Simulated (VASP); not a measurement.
# TcN2 (I4/mmm) in VASP: further runs

TcN2 is run at these levels: PBEsol; tasks: single point.

Everything below comes from runs of VASP 6.6.1. Logs are shortened: lines on timing, memory, paths and dates and some standing lists are left out, and cuts for length are marked.

### 1 The cell of the first run

The structure is tetragonal, space group I4/mmm (No. 139). Conventional cell: a = 3.391 Å, b = 3.391 Å, c = 5.083 Å, α = 90.00°, β = 90.00°, γ = 90.00°. Tc (site symmetry 4/mmm) has 8 N at 2.12 Å within 2.8 Å. Within 2.8 Å of N (site symmetry -4m2) lie 4 Tc at 2.12 Å and 6 N at 2.40 to 2.54 Å.

### 2 Single point, PBEsol

Input file INCAR:

```
PREC = Accurate
ENCUT = 600
EDIFF = 1E-6
ISMEAR = 1
SIGMA = 0.1
LREAL = F
LASPH = T
NELM = 120
ALGO = Normal
ISIF = 2
LWAVE = F
LCHARG = T
GGA = PS
LELF = T
LVHAR = T
NBANDS = 18
GGA_COMPAT = F
```

Input file KPOINTS:

```
regular mesh
0
Gamma
  11 11 11
```

Input file POSCAR:

```
TcN2
1.0
    0.0000000000      2.3975267339      2.5413783380
    2.3975267339      0.0000000000      2.5413783380
    2.3975267339      2.3975267339      0.0000000000
Tc N
1 2
Direct
    0.0000000000      0.0000000000      0.0000000000
    0.7500000000      0.7500000000      0.7500000000
    0.2500000000      0.2500000000      0.2500000000
```

Potentials or basis: VASP PAW PBE potentials, release 64 (Tc_pv, N).

Launch:

```bash
> cat potpaw_PBE.64/Tc_pv/POTCAR potpaw_PBE.64/N/POTCAR > POTCAR
> mpirun -np 1 vasp_std > vasp.out
```

OUTCAR:

```text
PREC = Accurate
   ENCUT = 600
   EDIFF = 1E-6
   ISMEAR = 1
   LREAL = F
   LASPH = T
   NELM = 120
   ISIF = 2
   GGA = PS

 ion  position               nearest neighbor table
   1  0.000  0.000  0.000-   2 2.12   3 2.12   2 2.12   2 2.12   2 2.12   3 2.12   3 2.12   3 2.12

   2  0.750  0.750  0.750-   1 2.12   1 2.12   1 2.12   1 2.12
   3  0.250  0.250  0.250-   1 2.12   1 2.12   1 2.12   1 2.12

  LATTYP: Found a body centered tetragonal cell.
 ALAT       =     3.3906148232
 C/A-ratio  =     1.4990663762

  Lattice vectors:

 A1 = (  -2.3975267339,   0.0000000000,   2.5413783380)
 A2 = (   2.3975267339,   0.0000000000,   2.5413783380)
 A3 = (   0.0000000000,   2.3975267339,  -2.5413783380)

Analysis of symmetry for initial positions (statically):
=====================================================================
 Subroutine PRICEL returns:
 Original cell was already a primitive cell.

 Routine SETGRP: Setting up the symmetry group for a
 body centered tetragonal supercell.

 Subroutine GETGRP returns: Found 16 space group operations
 (whereof 16 operations were pure point group operations)
 out of a pool of 16 trial point group operations.

The static configuration has the point symmetry D_4h.

Analysis of symmetry for dynamics (positions and initial velocities):
=====================================================================
 Subroutine PRICEL returns:
 Original cell was already a primitive cell.

 Routine SETGRP: Setting up the symmetry group for a
 body centered tetragonal supercell.

 Subroutine GETGRP returns: Found 16 space group operations
 (whereof 16 operations were pure point group operations)
 out of a pool of 16 trial point group operations.

The dynamic configuration has the point symmetry D_4h.

 Subroutine INISYM returns: Found 16 space group operations
 (whereof 16 operations are pure point group operations),
 and found     1 'primitive' translations

----------------------------------------------------------------------------------------

                                     Primitive cell

  volume of cell :      29.2164

  direct lattice vectors                    reciprocal lattice vectors
     0.000000000  2.397526734  2.541378338    -0.208548248  0.208548248  0.196743630
     2.397526734  0.000000000  2.541378338     0.208548248 -0.208548248  0.196743630
     2.397526734  2.397526734  0.000000000     0.208548248  0.208548248 -0.196743630
[... 85 lines left out ...]
   NELM   =    120;   NELMIN=  2; NELMDL= -5     # of ELM steps
   EDIFF  = 0.1E-05   stopping-criterion for ELM
   LREAL  =      F    real-space projection
   EDIFFG = 0.1E-04   stopping-criterion for IOM
   NSW    =      0    number of steps for IOM
   IBRION =     -1    ionic relax: 0-MD 1-quasi-New 2-CG
   NFREE  =      0    steps in history (QN), initial steepest desc. (CG)
   ISIF   =      2    stress and relaxation
   ISYM   =      2    0-nonsym 1-usesym 2-fastsym
   POTIM  = 0.5000    time-step for ionic-motion
   TEBEG  =    0.0;   TEEND  =   0.0 temperature during run
   PSTRESS=    0.0 pullay stress
   NELECT =      23.0000    total number of electrons
   NUPDOWN=      -1.0000    fix difference up-down
   EMIN   =  10.00;   EMAX   =-10.00  energy-range for DOS
   EFERMI =   0.00;   METHOD = LEGACY
   ISMEAR =     1;   SIGMA  =   0.10  broadening in eV -4-tet -1-fermi 0-gaus
   EFERMI_NEDOS =   21; number of points for ismear=-14 and -15
   IALGO  =     38    algorithm
   IMIX   =      4    mixing-type and parameters
     AMIX     =   0.40;   BMIX     =  1.00
     AMIX_MAG =   1.60;   BMIX_MAG =  1.00
  volume/ion in A,a.u.               =       9.74        65.72
  Fermi-wavevector in a.u.,A,eV,Ry     =   1.511618  2.856544 31.089159  2.284989
  Thomas-Fermi vector in A             =   2.621651
   LORBIT       =      0    0 simple, 1 ext, 2 COOP (PROOUT), +10 PAW based schemes
   GGA     = PS    functional components
   LHFCALC =     F    Hartree Fock is set to
   AEXX    =    0.0000 exact exchange contribution
   IVDW    =     0    specifies the selected vdW correction
   LEPSILON=     F    determine dielectric tensor
   LRPA    =     F    only Hartree local field effects (RPA)
 non-spin polarized calculation
 Methfessel and Paxton  Order N= 1 SIGMA  =   0.10
  energy-cutoff  :      600.00
  volume of cell :       29.22
 maximum number of plane-waves:       994
   NGX = 13   NGY = 13   NGZ = 13

 number of electron      23.0000000 magnetization

 Free energy of the ion-electron system (eV)
  ---------------------------------------------------
  ext. energy  EPLUGINS =         0.00000000
  ---------------------------------------------------
  free energy    TOTEN  =       -26.50423603 eV

  energy without entropy =      -26.50483539  energy(sigma->0) =      -26.50443582

 E-fermi :   8.8099     XC(G=0): -13.0185

 val. band max:        8.8019468649   @ k =  -0.3636   0.3636   0.1818
 cond. band min:       8.8172081939   @ k =   0.2727   0.1818   0.0000
 fundamental gap:      0.0152613291
 Fermi energy:         8.8099112781

 k-point     1 :       0.0000    0.0000    0.0000
  band No.  band energies     occupation
      1     -30.7945      2.00000
      2     -30.6499      2.00000
      3     -30.6499      2.00000
      4      -8.1987      2.00000
      5      -2.2971      2.00000
      6       1.7028      2.00000
[... 481 lines left out ...]
      5      -4.3354      2.00000
      6       2.3843      2.00000
[... 10 lines left out ...]
     17      19.0894      0.00000
     18      22.1016      0.00000

 [... further k-points ...]

------------------------ aborting loop because EDIFF is reached ----------------------------------------

  FORCE on cell =-STRESS in cart. coord.  units (eV):
  Direction    XX          YY          ZZ          XY          YZ          ZX
  --------------------------------------------------------------------------------------
  -------------------------------------------------------------------------------------
  Total       -2.6369943     -2.6369943     -3.1647816      0.0000000      0.0000000     -0.0000000
  in kB     -144.6084053   -144.6084053   -173.5513861      0.0000000      0.0000000     -0.0000000
  external PRESSURE =    -154.2560655 kB  Pullay stress =       0.0000000 kB

 VOLUME and BASIS-vectors are now :
 -----------------------------------------------------------------------------
  energy-cutoff  :      600.00
  volume of cell :       29.22
      direct lattice vectors                 reciprocal lattice vectors
     0.000000000  2.397526734  2.541378338    -0.208548248  0.208548248  0.196743630
     2.397526734  0.000000000  2.541378338     0.208548248 -0.208548248  0.196743630
     2.397526734  2.397526734  0.000000000     0.208548248  0.208548248 -0.196743630

 POSITION                                       TOTAL-FORCE (eV/Angst)
 -----------------------------------------------------------------------------------
      0.00000      0.00000      0.00000         0.000000      0.000000      0.000000
      3.59629      3.59629      3.81207        -0.000000      0.000000      0.000000
      1.19876      1.19876      1.27069         0.000000     -0.000000     -0.000000
 -----------------------------------------------------------------------------------
    total drift:                               -0.000000     -0.000000      0.000000

  FREE ENERGIE OF THE ION-ELECTRON SYSTEM (eV)
  ---------------------------------------------------
  free  energy   TOTEN  =       -26.5042360326 eV

  energy  without entropy=      -26.5048353851  energy(sigma->0) =      -26.50443582
```

OSZICAR:

```text
N       E                     dE             d eps       ncg     rms          rms(c)
DAV:   1     0.220882521992E+03    0.22088E+03   -0.14193E+04  4544   0.139E+03
DAV:   2    -0.245203862178E+02   -0.24540E+03   -0.23969E+03  5402   0.395E+02
DAV:   3    -0.336393767933E+02   -0.91190E+01   -0.90122E+01  4972   0.842E+01
DAV:   4    -0.337195724955E+02   -0.80196E-01   -0.80109E-01  4998   0.814E+00
DAV:   5    -0.337201147998E+02   -0.54230E-03   -0.54228E-03  4892   0.665E-01    0.298E+01
DAV:   6    -0.334419721384E+02    0.27814E+00   -0.13707E+02  4710   0.615E+01    0.205E+01
DAV:   7    -0.265821788674E+02    0.68598E+01   -0.35036E+01  4584   0.419E+01    0.803E+00
DAV:   8    -0.265196160731E+02    0.62563E-01   -0.12689E+00  4666   0.837E+00    0.409E+00
DAV:   9    -0.265083837221E+02    0.11232E-01   -0.94086E-02  5000   0.249E+00    0.603E-01
DAV:  10    -0.265048772936E+02    0.35064E-02   -0.88243E-03  4712   0.756E-01    0.239E-01
DAV:  11    -0.265043250268E+02    0.55227E-03   -0.20150E-03  5026   0.372E-01    0.881E-02
DAV:  12    -0.265042601146E+02    0.64912E-04   -0.72418E-04  4872   0.151E-01    0.700E-02
DAV:  13    -0.265042379615E+02    0.22153E-04   -0.13964E-04  4752   0.743E-02    0.134E-02
DAV:  14    -0.265042363694E+02    0.15922E-05   -0.18760E-05  4682   0.281E-02    0.642E-03
DAV:  15    -0.265042360326E+02    0.33681E-06   -0.15242E-06  2418   0.937E-03
   1 F= -.26504236E+02 E0= -.26504436E+02  d E =0.599353E-03
```

stdout:

```text
POSCAR found type information on POSCAR TcN
 POSCAR found :  2 types and       3 ions
 scaLAPACK will be used
 -----------------------------------------------------------------------------
|                                                                             |
|                                                                             |
|     You enforced a specific xc type in the INCAR file but a different       |
|     I HOPE YOU KNOW WHAT YOU ARE DOING!                                     |
|                                                                             |
 -----------------------------------------------------------------------------

 LDA part: xc-table for (Slater+PW92), standard interpolation
 POSCAR, INCAR and KPOINTS ok, starting setup
 FFT: planning ... GRIDC
 FFT: planning ... GRID_SOFT
 FFT: planning ... GRID
 WAVECAR not read
 entering main loop
```

It used 100 s of CPU time on 1 thread of Intel Xeon 8481C (shared host).

Results:

```
Free energy            : -26.5042 eV
Pressure               : -15.4 GPa
Band gap on the k mesh : zero (an odd number of electrons rules out a gap without spin polarisation)
```

Caveat: the cell stands under tension; the PAW data sets were made with another functional, which shifts forces and pressure a little; an odd number of electrons without spin polarisation forces a metal; a magnetic or distorted state may lie lower.

[end of part 1 of 2]
